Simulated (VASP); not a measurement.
A run of VASP 6.6.1:

The input INCAR:

```
ALGO = Normal ; EDIFF = 1E-7
EDIFFG = -0.02 ; ENCUT = 520
GGA = PE ; GGA_COMPAT = False
IBRION = 2 ; ISIF = 2
ISMEAR = -1 ; LASPH = True
LCHARG = False ; LREAL = Auto
LWAVE = False ; NELECT = 200.0
NELM = 120 ; NELMIN = 4
NSW = 90 ; PREC = Accurate
SIGMA = 0.01
```

The input KPOINTS:

```
k-points
0
Gamma
  1 1 1
```

Contents of POSCAR:

```
TiAl14O24
1.0
    2.4039417600      1.3879164200      4.3742070900
   -4.8078835200      2.7758328500      8.7484141900
    0.0000000000     -5.5516656900      8.7484141900
Ti Al O
1 14 24
Direct
    0.6478877100      0.3239438500      0.3239438500
    0.1478877100      0.0739438500      0.0739438500
    0.3521122900      0.1760561500      0.1760561500
    0.6478877100      0.3239438500      0.8239438500
    0.8521122900      0.4260561500      0.9260561500
    0.1478877100      0.0739438500      0.5739438500
    0.3521122900      0.1760561500      0.6760561500
    0.6478877100      0.8239438500      0.3239438500
    0.8521122900      0.9260561500      0.4260561500
    0.1478877100      0.5739438500      0.0739438500
    0.3521122900      0.6760561500      0.1760561500
    0.6478877100      0.8239438500      0.8239438500
    0.8521122900      0.9260561500      0.9260561500
    0.1478877100      0.5739438500      0.5739438500
    0.3521122900      0.6760561500      0.6760561500
    0.4438508600      0.0280745700      0.3750000000
    0.9438508600      0.1250000000      0.2780745700
    0.0561491400      0.3750000000      0.2219254300
    0.7500000000      0.2219254300      0.0280745700
    0.2500000000      0.2780745700      0.4719254300
    0.5561491400      0.4719254300      0.1250000000
    0.4438508600      0.0280745700      0.8750000000
    0.9438508600      0.1250000000      0.7780745700
    0.0561491400      0.3750000000      0.7219254300
    0.7500000000      0.2219254300      0.5280745700
    0.2500000000      0.2780745700      0.9719254300
    0.5561491400      0.4719254300      0.6250000000
    0.4438508600      0.5280745700      0.3750000000
    0.9438508600      0.6250000000      0.2780745700
    0.0561491400      0.8750000000      0.2219254300
    0.7500000000      0.7219254300      0.0280745700
    0.2500000000      0.7780745700      0.4719254300
    0.5561491400      0.9719254300      0.1250000000
    0.4438508600      0.5280745700      0.8750000000
    0.9438508600      0.6250000000      0.7780745700
    0.0561491400      0.8750000000      0.7219254300
    0.7500000000      0.7219254300      0.5280745700
    0.2500000000      0.7780745700      0.9719254300
    0.5561491400      0.9719254300      0.6250000000
```

Potentials or basis: VASP PAW PBE potentials, release 64 (Ti_sv, Al, O).

Run with:

```bash
$ cat potpaw_PBE.64/Ti_sv/POTCAR potpaw_PBE.64/Al/POTCAR potpaw_PBE.64/O/POTCAR > POTCAR
$ mpirun -np 1 vasp_gam > vasp.out
```

Hardware: 1 thread of Oxide Virtual Turin-like Processor, with other jobs on the host.

Problem. How long does it take, and how much memory?

Solution. It took 33 min on 1 thread of Oxide Virtual Turin-like Processor (shared host), peak memory 0.57 GiB. Counts: scf iterations 202, k points 1, ion steps 21.
